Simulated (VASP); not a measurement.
# Ta2H (P4/mmm) in VASP: notebook, part 2 of 2

VASP 6.6.1.

### Step 3. Relaxation of cell and atoms, PBE

This run uses another cell than the first one, of 14.06 Å³/atom, 1.004 times its volume.

Input file INCAR:

```
PREC = Accurate ; ENCUT = 600
EDIFF = 1E-7 ; ISMEAR = 0
SIGMA = 0.1 ; LREAL = False
LASPH = True ; NELM = 100
ALGO = Normal ; ISIF = 3
LWAVE = False ; LCHARG = False
GGA = PE ; IBRION = 2
NSW = 100 ; EDIFFG = -0.01
```

Input file KPOINTS:

```
regular mesh
0
Gamma
  16 16 8
```

Input file POSCAR:

```
Ta2H
1.0
    2.7599316373      0.0000000000      0.0000000000
    0.0000000000      2.7599316373      0.0000000000
    0.0000000000      0.0000000000      5.5389966327
Ta H
2 1
Direct
    0.5000000000      0.5000000000      0.2496878239
    0.5000000000      0.5000000000      0.7503121761
    0.0000000000      0.0000000000      0.0000000000
```

Potentials or basis: VASP PAW PBE potentials, release 64 (Ta_pv, H).

The run is started by

```
> cat potpaw_PBE.64/Ta_pv/POTCAR potpaw_PBE.64/H/POTCAR > POTCAR
> mpirun -np 1 vasp_std > vasp.out
```

OUTCAR:

```text
PREC = Accurate
   ENCUT = 600
   EDIFF = 1E-7
   ISMEAR = 0
   LREAL = False
   LASPH = True
   NELM = 100
   ISIF = 3
   GGA = PE
   IBRION = 2
   NSW = 100
   EDIFFG = -0.01

 ion  position               nearest neighbor table
   1  0.500  0.500  0.250-   2 2.77   2 2.77
   2  0.500  0.500  0.750-   1 2.77   1 2.77
   3  0.000  0.000  0.000-

  LATTYP: Found a simple tetragonal cell.
 ALAT       =     2.7599316373
 C/A-ratio  =     2.0069325478

  Lattice vectors:

 A1 = (   2.7599316373,   0.0000000000,   0.0000000000)
 A2 = (   0.0000000000,   2.7599316373,   0.0000000000)
 A3 = (   0.0000000000,   0.0000000000,   5.5389966327)

Analysis of symmetry for initial positions (statically):
=====================================================================
 Subroutine PRICEL returns:
 Original cell was already a primitive cell.

 Routine SETGRP: Setting up the symmetry group for a
 simple tetragonal supercell.

 Subroutine GETGRP returns: Found 16 space group operations
 (whereof 16 operations were pure point group operations)
 out of a pool of 16 trial point group operations.

The static configuration has the point symmetry D_4h.

Analysis of symmetry for dynamics (positions and initial velocities):
=====================================================================
 Subroutine PRICEL returns:
 Original cell was already a primitive cell.

 Routine SETGRP: Setting up the symmetry group for a
 simple tetragonal supercell.

 Subroutine GETGRP returns: Found 16 space group operations
 (whereof 16 operations were pure point group operations)
 out of a pool of 16 trial point group operations.

The dynamic configuration has the point symmetry D_4h.

 Subroutine INISYM returns: Found 16 space group operations
[... 136 lines left out ...]
 NGX is ok and might be reduce to    24
   NGX = 11   NGY = 11   NGZ = 23

--------------------------------------- Ionic step        1  -------------------------------------------

 number of electron      23.0000001 magnetization

 Free energy of the ion-electron system (eV)
  ---------------------------------------------------
  ext. energy  EPLUGINS =         0.00000000
  ---------------------------------------------------
  free energy    TOTEN  =       -24.93181589 eV

  energy without entropy =      -24.92312223  energy(sigma->0) =      -24.92746906

------------------------ aborting loop because EDIFF is reached ----------------------------------------

  FORCE on cell =-STRESS in cart. coord.  units (eV):
  Direction    XX          YY          ZZ          XY          YZ          ZX
  --------------------------------------------------------------------------------------
  -------------------------------------------------------------------------------------
  Total        0.0464014      0.0464014     -0.3603128      0.0000000      0.0000000     -0.0000000
  in kB        1.7620323      1.7620323    -13.6824064      0.0000000      0.0000000     -0.0000000
  external PRESSURE =      -3.3861139 kB  Pullay stress =       0.0000000 kB
[... 135 lines left out ...]
--------------------------------------- Ionic step        5  -------------------------------------------

 number of electron      23.0000001 magnetization

 Free energy of the ion-electron system (eV)
  ---------------------------------------------------
  ext. energy  EPLUGINS =         0.00000000
  ---------------------------------------------------
  free energy    TOTEN  =       -24.93345434 eV

  energy without entropy =      -24.92430345  energy(sigma->0) =      -24.92887890

 E-fermi :   5.2792     XC(G=0): -12.0255

 val. band max:        5.2665666235   @ k =   0.3750   0.3750   0.3750
 cond. band min:       5.2811658748   @ k =   0.2500   0.0000   0.2500
 fundamental gap:      0.0145992513
 Fermi energy:         5.2792396781

 k-point     1 :       0.0000    0.0000    0.0000
  band No.  band energies     occupation
      1     -29.6961      2.00000
      2     -28.5859      2.00000
      3     -28.5859      2.00000
      4     -28.5618      2.00000
      5     -28.4827      2.00000
      6     -28.4827      2.00000
      7      -4.3819      2.00000
      8       0.7424      2.00000
      9       2.2223      2.00000
     10       2.2392      2.00000
     11       2.4558      2.00000
     12       3.2244      2.00000
     13       6.9886      0.00000
     14       6.9886      0.00000
[... 401 lines left out ...]
      2     -29.5282      2.00000
      3     -29.5164      2.00000
      4     -28.6500      2.00000
      5     -28.5447      2.00000
      6     -28.4457      2.00000
      7      -1.5434      2.00000
      8       1.2405      2.00000
      9       2.5410      2.00000
     10       3.6709      2.00000
     11       4.2399      2.00000
     12       5.9092      0.00000
     13       5.9749      0.00000
     14       7.1451      0.00000
     15       7.1561      0.00000

 [... further k-points ...]

------------------------ aborting loop because EDIFF is reached ----------------------------------------

  FORCE on cell =-STRESS in cart. coord.  units (eV):
  Direction    XX          YY          ZZ          XY          YZ          ZX
  --------------------------------------------------------------------------------------
  -------------------------------------------------------------------------------------
  Total       -0.0077297     -0.0077297      0.0026505      0.0000000      0.0000000      0.0000000
  in kB       -0.2943061     -0.2943061      0.1009177      0.0000000      0.0000000      0.0000000
  external PRESSURE =      -0.1625648 kB  Pullay stress =       0.0000000 kB
[... 18 lines left out ...]
  FREE ENERGIE OF THE ION-ELECTRON SYSTEM (eV)
  ---------------------------------------------------
  free  energy   TOTEN  =       -24.9334543381 eV

  energy  without entropy=      -24.9243034530  energy(sigma->0) =      -24.92887890

 reached required accuracy - stopping structural energy minimisation
```

Wall time 2.8 min (1 thread of Intel Xeon 6975P-C (Granite Rapids), shared host); peak memory 0.3 GiB.

Results:

| Item | Value |
| --- | --- |
| Free energy | -24.9335 eV |
| Relaxed volume | 14.03 Å³/atom |
| Relaxed cell | a = 2.762 Å, b = 2.762 Å, c = 5.517 Å, α = 90.00°, β = 90.00°, γ = 90.00° |
| Space group after relaxing (to 0.05 Å) | P4/mmm (No. 123) |
| Energy gained by relaxing | 0.5 meV/atom |
| Ionic steps | 5 |
| Pressure after relaxing | 0.0 GPa |

The path:
| step | energy change (eV) | largest force (eV/Å) | pressure (GPa) | volume (Å³) |
| --- | --- | --- | --- | --- |
| 1 | 0.0000 | 0.1437 | -0.34 | 42.19 |
| 2 | -0.0015 | 0.0167 | 0.24 | 42.01 |
| 3 | -0.0016 | 0.0223 | 0.10 | 42.05 |
| 4 | -0.0016 | 0.0130 | -0.10 | 42.10 |
| 5 | -0.0016 | 0.0014 | -0.02 | 42.08 |

Final structure:
```
Ta H
1.0
     2.76184    0.00000    0.00000
     0.00000    2.76184    0.00000
     0.00000    0.00000    5.51669
Ta H
2 1
Direct
  0.50000 0.50000 0.25078
  0.50000 0.50000 0.74922
  0.00000 0.00000 0.00000
```

Levels at points of the mesh, in eV from the Fermi level:
```tsv
k point	band 8	band 9	band 10	band 11	band 12	band 13	band 14	band 15
(0.00, 0.00, 0.00)	-4.54	-3.06	-3.04	-2.82	-2.05	1.71	1.71	5.48
(0.50, 0.00, 0.00)	-4.55	-2.34	-2.05	-1.92	1.68	1.71	2.58	2.58
(0.50, 0.50, 0.00)	-3.04	-3.04	-3.02	-1.91	0.91	2.60	2.60	3.89
(0.00, 0.00, 0.50)	-6.26	-2.61	-2.55	-2.07	-1.38	3.07	3.07	3.37
(0.50, 0.00, 0.50)	-3.21	-2.82	-2.78	-0.18	0.21	2.05	2.19	2.29
(0.50, 0.50, 0.50)	-3.86	-1.63	-1.63	-0.95	-0.95	1.35	1.60	2.24
```

Caveat: spin-orbit coupling is left out, which moves the levels of the heavy elements.
